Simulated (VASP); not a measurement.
# GdMn (Pm-3m) in VASP: further runs

The runs below take GdMn through single point, with PBEsol.

Everything below comes from runs of VASP 6.6.1. Logs are shortened: lines on timing, memory, paths and dates and some standing lists are left out, and cuts for length are marked.

## Step 1: The cell of the first run

The structure is cubic, space group Pm-3m (No. 221). Conventional cell: a = 3.448 Å, b = 3.448 Å, c = 3.448 Å, α = 90.00°, β = 90.00°, γ = 90.00°. Within 3.9 Å of Gd (site symmetry m-3m) lie 8 Mn at 2.99 Å and 6 Gd at 3.45 Å. Within 3.9 Å of Mn (site symmetry m-3m) lie 8 Gd at 2.99 Å and 6 Mn at 3.45 Å.

## Step 2: Single point, PBEsol, collinear spin, ferrimagnetic start

File INCAR:

```
SYSTEM = GdMn
ALGO     = Normal         ! electronic algorithm
EDIFF    = 1E-6           ! SCF threshold, eV
ENCUT    = 520            ! plane-wave cutoff, eV
GGA      = PS             ! functional
ISIF     = 2              ! what is computed and relaxed
ISMEAR   = 0              ! smearing method
ISPIN    = 2              ! spin polarisation
LASPH    = .True.         ! aspherical terms in the spheres
LCHARG   = .False.        ! write CHGCAR
LMAXMIX  = 6              ! l up to which the mixer works
LORBIT   = 11             ! projections on sites
LREAL    = .False.        ! projectors in reciprocal space
LWAVE    = .False.        ! write WAVECAR
MAGMOM   = 7 -3.5         ! initial moments
NBANDS   = 26             ! bands
NELM     = 150            ! most SCF steps
PREC     = Accurate       ! precision mode
SIGMA    = 0.05           ! smearing width, eV
```

File KPOINTS:

```
Automatic mesh
0
Gamma
  10 10 10
  0.5 0.5 0.5
```

File POSCAR:

```
GdMn
1.0
    3.4475309497      0.0000000000      0.0000000000
    0.0000000000      3.4475309497      0.0000000000
    0.0000000000      0.0000000000      3.4475309497
Gd Mn
1 1
Direct
    0.0000000000      0.0000000000      0.0000000000
    0.5000000000      0.5000000000      0.5000000000
```

Potentials or basis: VASP PAW PBE potentials, release 64 (Gd, Mn_pv).

Launch:

```sh
$ cat potpaw_PBE.64/Gd/POTCAR potpaw_PBE.64/Mn_pv/POTCAR > POTCAR
$ mpirun -np 1 vasp_std > vasp.out
```

OUTCAR:

```text
SYSTEM = GdMn
   EDIFF = 1E-6
   ENCUT = 520
   GGA = PS
   ISIF = 2
   ISMEAR = 0
   ISPIN = 2
   LASPH = .True.
   LORBIT = 11
   LREAL = .False.
   NELM = 150
   PREC = Accurate

 ion  position               nearest neighbor table
   1  0.000  0.000  0.000-   2 2.99   2 2.99   2 2.99   2 2.99   2 2.99   2 2.99   2 2.99   2 2.99

   2  0.500  0.500  0.500-   1 2.99   1 2.99   1 2.99   1 2.99   1 2.99   1 2.99   1 2.99   1 2.99

  LATTYP: Found a simple cubic cell.
 ALAT       =     3.4475309497

  Lattice vectors:

 A1 = (   3.4475309497,   0.0000000000,   0.0000000000)
 A2 = (   0.0000000000,   3.4475309497,   0.0000000000)
 A3 = (   0.0000000000,   0.0000000000,   3.4475309497)

Analysis of symmetry for initial positions (statically):
=====================================================================
 Subroutine PRICEL returns:
 Original cell was already a primitive cell.

 Routine SETGRP: Setting up the symmetry group for a
 simple cubic supercell.

 Subroutine GETGRP returns: Found 48 space group operations
 (whereof 48 operations were pure point group operations)
 out of a pool of 48 trial point group operations.

The static configuration has the point symmetry O_h .

Analysis of symmetry for dynamics (positions and initial velocities):
=====================================================================
 Subroutine PRICEL returns:
 Original cell was already a primitive cell.

 Routine SETGRP: Setting up the symmetry group for a
 simple cubic supercell.

 Subroutine GETGRP returns: Found 48 space group operations
 (whereof 48 operations were pure point group operations)
 out of a pool of 48 trial point group operations.

The dynamic configuration has the point symmetry O_h .

Analysis of structural, dynamic, and magnetic symmetry:
=====================================================================
 Subroutine PRICEL returns:
 Original cell was already a primitive cell.

 Routine SETGRP: Setting up the symmetry group for a
 simple cubic supercell.

 Subroutine GETGRP returns: Found 48 space group operations
 (whereof 48 operations were pure point group operations)
 out of a pool of 48 trial point group operations.

The overall configuration has the point symmetry O_h .

 Subroutine INISYM returns: Found 48 space group operations
 (whereof 48 operations are pure point group operations),
 and found     1 'primitive' translations

----------------------------------------------------------------------------------------

                                     Primitive cell

  volume of cell :      40.9755

  direct lattice vectors                    reciprocal lattice vectors
     3.447530950  0.000000000  0.000000000     0.290062661  0.000000000  0.000000000
     0.000000000  3.447530950  0.000000000     0.000000000  0.290062661  0.000000000
     0.000000000  0.000000000  3.447530950     0.000000000  0.000000000  0.290062661

  length of vectors
     3.447530950  3.447530950  3.447530950     0.290062661  0.290062661  0.290062661

  position of ions in fractional coordinates (direct lattice)
     0.000000000  0.000000000  0.000000000
     0.500000000  0.500000000  0.500000000

  ion indices of the primitive-cell ions
   primitive index   ion index
                 1           1
                 2           2

----------------------------------------------------------------------------------------

 KPOINTS: Automatic mesh

Automatic generation of k-mesh.
 Grid dimensions read from file:
 generate k-points for:   10   10   10

 Generating k-lattice:

  Cartesian coordinates                     Fractional coordinates (reciprocal lattice)
     0.029006266  0.000000000  0.000000000     0.100000000  0.000000000  0.000000000
     0.000000000  0.029006266  0.000000000     0.000000000  0.100000000  0.000000000
     0.000000000  0.000000000  0.029006266     0.000000000  0.000000000  0.100000000

  Length of vectors
     0.029006266  0.029006266  0.029006266

  Shift w.r.t. Gamma in fractional coordinates (k-lattice)
     0.500000000  0.500000000  0.500000000

 Subroutine IBZKPT returns following result:
 ===========================================

 Found     35 irreducible k-points:

 Following reciprocal coordinates:
            Coordinates               Weight
  0.050000  0.050000  0.050000      8.000000
  0.150000  0.050000  0.050000     24.000000
  0.250000  0.050000  0.050000     24.000000
  0.350000  0.050000  0.050000     24.000000
  0.450000  0.050000  0.050000     24.000000
  0.150000  0.150000  0.050000     24.000000
[... 16 lines left out ...]
  0.350000  0.350000  0.150000     24.000000
  0.450000  0.350000  0.150000     48.000000
 [... further k-points ...]
   k-points           NKPTS =     35   k-points in BZ     NKDIM =     35   number of bands    NBANDS=     26
   number of dos      NEDOS =    301   number of ions     NIONS =      2
   total plane-waves  NPLWV =  21952
   dimension x,y,z NGX =    28 NGY =   28 NGZ =   28
   dimension x,y,z NGXF=    56 NGYF=   56 NGZF=   56
   ions per type =               1   1
   NGX,Y,Z   is equivalent  to a cutoff of  13.50, 13.50, 13.50 a.u.
   NGXF,Y,Z  is equivalent  to a cutoff of  27.00, 27.00, 27.00 a.u.
 SYSTEM =  GdMn
   PREC   = accura    normal or accurate (medium, high low for compatibility)
   ISTART =      0    job   : 0-new  1-cont  2-samecut
   ICHARG =      2    charge: 1-file 2-atom 10-const
   ISPIN  =      2    spin polarized calculation?
   LNONCOLLINEAR =      F non collinear calculations
   LSORBIT =      F    spin-orbit coupling
   LASPH  =      T    aspherical Exc in radial PAW
   ENCUT  =  520.0 eV  38.22 Ry    6.18 a.u.   6.41  6.41  6.41*2*pi/ulx,y,z
   NELM   =    150;   NELMIN=  2; NELMDL= -5     # of ELM steps
   EDIFF  = 0.1E-05   stopping-criterion for ELM
   LREAL  =      F    real-space projection
   EDIFFG = 0.1E-04   stopping-criterion for IOM
   NSW    =      0    number of steps for IOM
   IBRION =     -1    ionic relax: 0-MD 1-quasi-New 2-CG
   NFREE  =      0    steps in history (QN), initial steepest desc. (CG)
   ISIF   =      2    stress and relaxation
   ISYM   =      2    0-nonsym 1-usesym 2-fastsym
   POTIM  = 0.5000    time-step for ionic-motion
   TEBEG  =    0.0;   TEEND  =   0.0 temperature during run
   PSTRESS=    0.0 pullay stress
   NELECT =      31.0000    total number of electrons
   NUPDOWN=      -1.0000    fix difference up-down
   EMIN   =  10.00;   EMAX   =-10.00  energy-range for DOS
   EFERMI =   0.00;   METHOD = LEGACY
   ISMEAR =     0;   SIGMA  =   0.05  broadening in eV -4-tet -1-fermi 0-gaus
   EFERMI_NEDOS =   21; number of points for ismear=-14 and -15
   IALGO  =     38    algorithm
   IMIX   =      4    mixing-type and parameters
     AMIX     =   0.40;   BMIX     =  1.00
     AMIX_MAG =   1.60;   BMIX_MAG =  1.00
  volume/ion in A,a.u.               =      20.49       138.26
  Fermi-wavevector in a.u.,A,eV,Ry     =   1.491720  2.818941 30.276060  2.225228
  Thomas-Fermi vector in A             =   2.604339
   LORBIT       =     11    0 simple, 1 ext, 2 COOP (PROOUT), +10 PAW based schemes
   GGA     = PS    functional components
   LHFCALC =     F    Hartree Fock is set to
   AEXX    =    0.0000 exact exchange contribution
   IVDW    =     0    specifies the selected vdW correction
   LEPSILON=     F    determine dielectric tensor
   LRPA    =     F    only Hartree local field effects (RPA)
 spin polarized calculation
 Gauss-broadening in eV      SIGMA  =   0.05
  energy-cutoff  :      520.00
  volume of cell :       40.98
 maximum number of plane-waves:      1112
 NGX is ok and might be reduce to    28
   NGX = 13   NGY = 13   NGZ = 13

 number of electron      30.9999992 magnetization       4.1545687

 Free energy of the ion-electron system (eV)
  ---------------------------------------------------
  ext. energy  EPLUGINS =         0.00000000
  ---------------------------------------------------
  free energy    TOTEN  =       -21.22794488 eV

  energy without entropy =      -21.22520445  energy(sigma->0) =      -21.22657467

 E-fermi :   5.1168     XC(G=0): -11.5898

 val. band max:        5.0987199083   @ k =   0.2500   0.2500   0.2500
 cond. band min:       5.1181803151   @ k =   0.3500   0.2500   0.1500
 fundamental gap:      0.0194604068
 Fermi energy:         5.1168152309

 spin component 1

 k-point     1 :       0.0500    0.0500    0.0500
  band No.  band energies     occupation
      1     -40.8915      1.00000
      2     -40.8908      1.00000
      3     -40.8908      1.00000
      4     -39.5083      1.00000
      5     -16.7118      1.00000
      6     -16.7069      1.00000
[... 18 lines left out ...]
     25      10.6366      0.00000
     26      12.9858      0.00000
[... 644 lines left out ...]
      4     -39.4336      1.00000
      5     -17.2179      1.00000
      6     -17.0990      1.00000
[... 18 lines left out ...]
     25      10.3842      0.00000
     26      12.5408      0.00000

 [... further k-points ...]

 spin component 2

 k-point     1 :       0.0500    0.0500    0.0500
  band No.  band energies     occupation
      1     -44.1945      1.00000
      2     -44.1944      1.00000
      3     -44.1944      1.00000
      4     -36.3142      1.00000
      5     -14.3480      1.00000
      6     -14.3403      1.00000
[... 18 lines left out ...]
     25      11.3580      0.00000
     26      13.1414      0.00000
[... 644 lines left out ...]
      4     -36.2229      1.00000
      5     -14.9515      1.00000
      6     -14.8073      1.00000
[... 18 lines left out ...]
     25      10.6576      0.00000
     26      13.7327      0.00000

 [... further k-points ...]
[... 5 lines left out ...]
  --------------------------------------------------------------------------------------
  -------------------------------------------------------------------------------------
  Total       -0.0256939     -0.0256939     -0.0256939     -0.0000000      0.0000000      0.0000000
  in kB       -1.0046529     -1.0046529     -1.0046529     -0.0000000      0.0000000      0.0000000
  external PRESSURE =      -1.0046529 kB  Pullay stress =       0.0000000 kB

 VOLUME and BASIS-vectors are now :
 -----------------------------------------------------------------------------
  energy-cutoff  :      520.00
  volume of cell :       40.98
      direct lattice vectors                 reciprocal lattice vectors
     3.447530950  0.000000000  0.000000000     0.290062661  0.000000000  0.000000000
     0.000000000  3.447530950  0.000000000     0.000000000  0.290062661  0.000000000
     0.000000000  0.000000000  3.447530950     0.000000000  0.000000000  0.290062661

 POSITION                                       TOTAL-FORCE (eV/Angst)
 -----------------------------------------------------------------------------------
      0.00000      0.00000      0.00000         0.000000      0.000000      0.000000
      1.72377      1.72377      1.72377         0.000000      0.000000      0.000000
 -----------------------------------------------------------------------------------
    total drift:                                0.000000      0.000000      0.000000

  FREE ENERGIE OF THE ION-ELECTRON SYSTEM (eV)
  ---------------------------------------------------
  free  energy   TOTEN  =       -21.2279448807 eV

  energy  without entropy=      -21.2252044527  energy(sigma->0) =      -21.22657467

 total charge

# of ion       s       p       d       f       tot
--------------------------------------------------
    1        2.072   5.554   0.690   6.970  15.286
    2        0.392   6.168   5.020   0.000  11.581
--------------------------------------------------
tot          2.464  11.723   5.710   6.970  26.867

 magnetization (x)

# of ion       s       p       d       f       tot
--------------------------------------------------
    1        0.017  -0.076   0.250   6.799   6.990
    2       -0.053   0.007  -3.146   0.000  -3.192
--------------------------------------------------
tot         -0.036  -0.070  -2.896   6.799   3.797
```

Run time: 6.8 min. Hardware: 1 thread of Oxide Virtual Turin-like, shared host; peak memory 0.19 GiB.

Results:

```yaml
Free_energy: -21.2279 eV
Pressure: -0.1 GPa
Net_moment: 4.15 μB per cell
Site_moments: Gd +6.99; Mn -3.19 μB
Valence_electrons_inside_the_program's_atomic_spheres: Gd 15.29; Mn 11.58
```

Levels at points of the mesh, in eV from the Fermi level:
Spin up:
```tsv
k point	band 15	band 16	band 17	band 18	band 19	band 20
(0.05, 0.05, 0.05)	-4.20	-2.22	-2.22	0.70	0.70	0.81
```
Spin down:
```
           k point  band 9  band 10  band 11  band 12  band 13  band 14  band 15  band 16  band 17  band 18
(0.05, 0.05, 0.05)   -3.24    -3.24    -1.98    -1.98    -1.95     0.99     0.99     0.99     0.99     1.01
```

Caveat: the PAW data sets were made with another functional, which shifts forces and pressure a little; spin-orbit coupling is left out, which moves the levels of the heavy elements; without U or exact exchange the f levels are misplaced, which can close gaps and shift moments and volumes. The state reached can hang on the start; a lower one may exist.

(Part 1 of 2 ends here.)
